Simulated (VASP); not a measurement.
# GaSe4 (Pm-3m) in VASP: single point with PBE

Aim: the single point of GaSe4 with PBE.

Everything below comes from runs of VASP 6.6.1. Logs are shortened: lines on timing, memory, paths and dates and some standing lists are left out, and cuts for length are marked.

## 1. The cell of the first run

The structure is cubic, space group Pm-3m (No. 221). The conventional cell has a = 4.954 Å, b = 4.954 Å, c = 4.954 Å, α = 90.00°, β = 90.00°, γ = 90.00°. Within 3.3 Å of Ga (site symmetry m-3m) lie 6 Se at 2.48 Å. Within 3.3 Å of Se (site symmetry 4/mmm) lie 2 Ga at 2.48 Å. Within 4.6 Å of Se (site symmetry m-3m) lie 12 Se at 3.50 Å and 8 Ga at 4.29 Å.

The cell was generated, and may not be a known phase.

## 2. Single point, PBE

File INCAR:

```
PREC = Accurate
ENCUT = 500
EDIFF = 1E-6
ISMEAR = 0
SIGMA = 0.2
LREAL = F
LASPH = T
NELM = 120
ALGO = Normal
ISIF = 2
LWAVE = F
LCHARG = F
GGA = PE
NBANDS = 26
GGA_COMPAT = F
```

File KPOINTS:

```
Automatic mesh
0
Gamma
  3 3 3
```

File POSCAR:

```
GaSe4
1.0
    4.9542233330      0.0000000000      0.0000000000
    0.0000000000      4.9542233330      0.0000000000
    0.0000000000      0.0000000000      4.9542233330
Ga Se
1 4
Direct
    0.5000000000      0.5000000000      0.5000000000
    0.0000000000      0.5000000000      0.5000000000
    0.5000000000      0.0000000000      0.5000000000
    0.5000000000      0.5000000000      0.0000000000
    0.0000000000      0.0000000000      0.0000000000
```

Potentials or basis: VASP PAW PBE potentials, release 64 (Ga_d, Se).

Started as:

```console
cat potpaw_PBE.64/Ga_d/POTCAR potpaw_PBE.64/Se/POTCAR > POTCAR
mpirun -np 1 vasp_std > vasp.out
```

OUTCAR:

```text
PREC = Accurate
   ENCUT = 500
   EDIFF = 1E-6
   ISMEAR = 0
   LREAL = F
   LASPH = T
   NELM = 120
   ISIF = 2
   GGA = PE

 ion  position               nearest neighbor table
   1  0.500  0.500  0.500-   2 2.48   3 2.48   4 2.48   4 2.48   3 2.48   2 2.48
   2  0.000  0.500  0.500-   1 2.48   1 2.48
   3  0.500  0.000  0.500-   1 2.48   1 2.48
   4  0.500  0.500  0.000-   1 2.48   1 2.48
   5  0.000  0.000  0.000-

  LATTYP: Found a simple cubic cell.
 ALAT       =     4.9542233330

  Lattice vectors:

 A1 = (   4.9542233330,   0.0000000000,   0.0000000000)
 A2 = (   0.0000000000,   4.9542233330,   0.0000000000)
 A3 = (   0.0000000000,   0.0000000000,   4.9542233330)

Analysis of symmetry for initial positions (statically):
=====================================================================
 Subroutine PRICEL returns:
 Original cell was already a primitive cell.

 Routine SETGRP: Setting up the symmetry group for a
 simple cubic supercell.

 Subroutine GETGRP returns: Found 48 space group operations
 (whereof 48 operations were pure point group operations)
 out of a pool of 48 trial point group operations.

The static configuration has the point symmetry O_h .

Analysis of symmetry for dynamics (positions and initial velocities):
=====================================================================
 Subroutine PRICEL returns:
 Original cell was already a primitive cell.

 Routine SETGRP: Setting up the symmetry group for a
 simple cubic supercell.

 Subroutine GETGRP returns: Found 48 space group operations
 (whereof 48 operations were pure point group operations)
 out of a pool of 48 trial point group operations.

The dynamic configuration has the point symmetry O_h .

 Subroutine INISYM returns: Found 48 space group operations
 (whereof 48 operations are pure point group operations),
 and found     1 'primitive' translations

----------------------------------------------------------------------------------------

                                     Primitive cell

  volume of cell :     121.5981

  direct lattice vectors                    reciprocal lattice vectors
     4.954223333  0.000000000  0.000000000     0.201847986  0.000000000  0.000000000
     0.000000000  4.954223333  0.000000000     0.000000000  0.201847986  0.000000000
     0.000000000  0.000000000  4.954223333     0.000000000  0.000000000  0.201847986

  length of vectors
     4.954223333  4.954223333  4.954223333     0.201847986  0.201847986  0.201847986

  position of ions in fractional coordinates (direct lattice)
     0.500000000  0.500000000  0.500000000
     0.000000000  0.500000000  0.500000000
     0.500000000  0.000000000  0.500000000
     0.500000000  0.500000000  0.000000000
     0.000000000  0.000000000  0.000000000

  ion indices of the primitive-cell ions
   primitive index   ion index
                 1           1
                 2           2
                 3           3
                 4           4
                 5           5

----------------------------------------------------------------------------------------

 KPOINTS: Automatic mesh

Automatic generation of k-mesh.
 Grid dimensions read from file:
 generate k-points for:    3    3    3

 Generating k-lattice:

  Cartesian coordinates                     Fractional coordinates (reciprocal lattice)
     0.067282662  0.000000000  0.000000000     0.333333333  0.000000000  0.000000000
     0.000000000  0.067282662  0.000000000     0.000000000  0.333333333  0.000000000
     0.000000000  0.000000000  0.067282662     0.000000000  0.000000000  0.333333333

  Length of vectors
     0.067282662  0.067282662  0.067282662

  Shift w.r.t. Gamma in fractional coordinates (k-lattice)
     0.000000000  0.000000000  0.000000000

 Subroutine IBZKPT returns following result:
 ===========================================

 Found      4 irreducible k-points:

 Following reciprocal coordinates:
            Coordinates               Weight
  0.000000  0.000000  0.000000      1.000000
  0.333333  0.000000  0.000000      6.000000
  0.333333  0.333333  0.000000     12.000000
  0.333333  0.333333  0.333333      8.000000
   k-points           NKPTS =      4   k-points in BZ     NKDIM =      4   number of bands    NBANDS=     26
   number of dos      NEDOS =    301   number of ions     NIONS =      5
   total plane-waves  NPLWV =  46656
   dimension x,y,z NGX =    36 NGY =   36 NGZ =   36
   dimension x,y,z NGXF=    72 NGYF=   72 NGZF=   72
   ions per type =               1   4
   NGX,Y,Z   is equivalent  to a cutoff of  12.08, 12.08, 12.08 a.u.
   NGXF,Y,Z  is equivalent  to a cutoff of  24.16, 24.16, 24.16 a.u.
 SYSTEM =  unknown system
   PREC   = accura    normal or accurate (medium, high low for compatibility)
   ISTART =      0    job   : 0-new  1-cont  2-samecut
   ICHARG =      2    charge: 1-file 2-atom 10-const
   ISPIN  =      1    spin polarized calculation?
   LNONCOLLINEAR =      F non collinear calculations
   LSORBIT =      F    spin-orbit coupling
   LASPH  =      T    aspherical Exc in radial PAW
   ENCUT  =  500.0 eV  36.75 Ry    6.06 a.u.   9.03  9.03  9.03*2*pi/ulx,y,z
   NELM   =    120;   NELMIN=  2; NELMDL= -5     # of ELM steps
   EDIFF  = 0.1E-05   stopping-criterion for ELM
   LREAL  =      F    real-space projection
   EDIFFG = 0.1E-04   stopping-criterion for IOM
   NSW    =      0    number of steps for IOM
   IBRION =     -1    ionic relax: 0-MD 1-quasi-New 2-CG
   NFREE  =      0    steps in history (QN), initial steepest desc. (CG)
   ISIF   =      2    stress and relaxation
   ISYM   =      2    0-nonsym 1-usesym 2-fastsym
   POTIM  = 0.5000    time-step for ionic-motion
   TEBEG  =    0.0;   TEEND  =   0.0 temperature during run
   PSTRESS=    0.0 pullay stress
   NELECT =      37.0000    total number of electrons
   NUPDOWN=      -1.0000    fix difference up-down
   EMIN   =  10.00;   EMAX   =-10.00  energy-range for DOS
   EFERMI =   0.00;   METHOD = LEGACY
   ISMEAR =     0;   SIGMA  =   0.20  broadening in eV -4-tet -1-fermi 0-gaus
   EFERMI_NEDOS =   21; number of points for ismear=-14 and -15
   IALGO  =     38    algorithm
   IMIX   =      4    mixing-type and parameters
     AMIX     =   0.40;   BMIX     =  1.00
     AMIX_MAG =   1.60;   BMIX_MAG =  1.00
  volume/ion in A,a.u.               =      24.32       164.12
  Fermi-wavevector in a.u.,A,eV,Ry     =   1.101116  2.080808 16.496478  1.212457
  Thomas-Fermi vector in A             =   2.237538
   LORBIT       =      0    0 simple, 1 ext, 2 COOP (PROOUT), +10 PAW based schemes
   GGA     = PE    functional components
   LHFCALC =     F    Hartree Fock is set to
   AEXX    =    0.0000 exact exchange contribution
   IVDW    =     0    specifies the selected vdW correction
   LEPSILON=     F    determine dielectric tensor
   LRPA    =     F    only Hartree local field effects (RPA)
 non-spin polarized calculation
 Gauss-broadening in eV      SIGMA  =   0.20
  energy-cutoff  :      500.00
  volume of cell :      121.60
 maximum number of plane-waves:      3109
   NGX = 19   NGY = 19   NGZ = 19

 number of electron      37.0000011 magnetization

 Free energy of the ion-electron system (eV)
  ---------------------------------------------------
  ext. energy  EPLUGINS =         0.00000000
  ---------------------------------------------------
  free energy    TOTEN  =       -14.26246984 eV

  energy without entropy =      -14.10028477  energy(sigma->0) =      -14.18137731

 E-fermi :   2.8595     XC(G=0):  -9.5849

 val. band max:        2.7054802124   @ k =   0.3333   0.3333   0.0000
 cond. band min:       2.8647435573   @ k =   0.3333   0.3333   0.0000
 fundamental gap:      0.1592633449
 Fermi energy:         2.8594670670

 k-point     1 :       0.0000    0.0000    0.0000
  band No.  band energies     occupation
      1     -12.2882      2.00000
      2     -12.2882      2.00000
      3     -11.9875      2.00000
      4     -11.9875      2.00000
      5     -11.9875      2.00000
      6     -11.4060      2.00000
[... 18 lines left out ...]
     25       8.6888      0.00000
     26       8.6888      0.00000

 k-point     2 :       0.3333    0.0000    0.0000
  band No.  band energies     occupation
      1     -12.2872      2.00000
      2     -12.2310      2.00000
      3     -11.9906      2.00000
      4     -11.9906      2.00000
      5     -11.9874      2.00000
      6     -10.9631      2.00000
[... 18 lines left out ...]
     25      10.2226      0.00000
     26      10.3919      0.00000

 k-point     3 :       0.3333    0.3333    0.0000
  band No.  band energies     occupation
      1     -12.2632      2.00000
      2     -12.1747      2.00000
      3     -11.9942      2.00000
      4     -11.9905      2.00000
      5     -11.9905      2.00000
      6     -10.5738      2.00000
[... 18 lines left out ...]
     25      10.5323      0.00000
     26      10.9553      0.00000

 k-point     4 :       0.3333    0.3333    0.3333
  band No.  band energies     occupation
      1     -12.1742      2.00000
      2     -12.1742      2.00000
      3     -11.9941      2.00000
      4     -11.9938      2.00000
      5     -11.9938      2.00000
      6     -10.2589      2.00000
[... 18 lines left out ...]
     25       9.8521      0.00000
     26      10.8083      0.00000

------------------------ aborting loop because EDIFF is reached ----------------------------------------

  FORCE on cell =-STRESS in cart. coord.  units (eV):
  Direction    XX          YY          ZZ          XY          YZ          ZX
  --------------------------------------------------------------------------------------
  -------------------------------------------------------------------------------------
  Total       -0.0296464     -0.0296464     -0.0296464      0.0000000     -0.0000000      0.0000000
  in kB       -0.3906214     -0.3906214     -0.3906214      0.0000000     -0.0000000      0.0000000
  external PRESSURE =      -0.3906214 kB  Pullay stress =       0.0000000 kB

 VOLUME and BASIS-vectors are now :
 -----------------------------------------------------------------------------
  energy-cutoff  :      500.00
  volume of cell :      121.60
      direct lattice vectors                 reciprocal lattice vectors
     4.954223333  0.000000000  0.000000000     0.201847986  0.000000000  0.000000000
     0.000000000  4.954223333  0.000000000     0.000000000  0.201847986  0.000000000
     0.000000000  0.000000000  4.954223333     0.000000000  0.000000000  0.201847986

 POSITION                                       TOTAL-FORCE (eV/Angst)
 -----------------------------------------------------------------------------------
      2.47711      2.47711      2.47711         0.000000      0.000000      0.000000
      0.00000      2.47711      2.47711         0.000000      0.000000      0.000000
      2.47711      0.00000      2.47711         0.000000      0.000000      0.000000
      2.47711      2.47711      0.00000         0.000000      0.000000      0.000000
      0.00000      0.00000      0.00000         0.000000      0.000000      0.000000
 -----------------------------------------------------------------------------------
    total drift:                                0.000000      0.000000      0.000000

  FREE ENERGIE OF THE ION-ELECTRON SYSTEM (eV)
  ---------------------------------------------------
  free  energy   TOTEN  =       -14.2624698413 eV

  energy  without entropy=      -14.1002847691  energy(sigma->0) =      -14.18137731
```

Wall time 16 s (1 thread of AMD EPYC (Zen 3), shared host); peak memory 0.17 GiB.

What came out:

```yaml
Free_energy: -14.2625 eV
Pressure: 0.0 GPa
Band_gap_on_the_k_mesh: zero (an odd number of electrons rules out a gap without spin polarisation)
```

Caveat: the k points lie up to 0.42 Å⁻¹ apart, too coarse for converged energies and pressures of a metal; an odd number of electrons without spin polarisation forces a metal; a magnetic or distorted state may lie lower.

The gap in the log of VASP goes by the Fermi energy; the results here count the filled bands.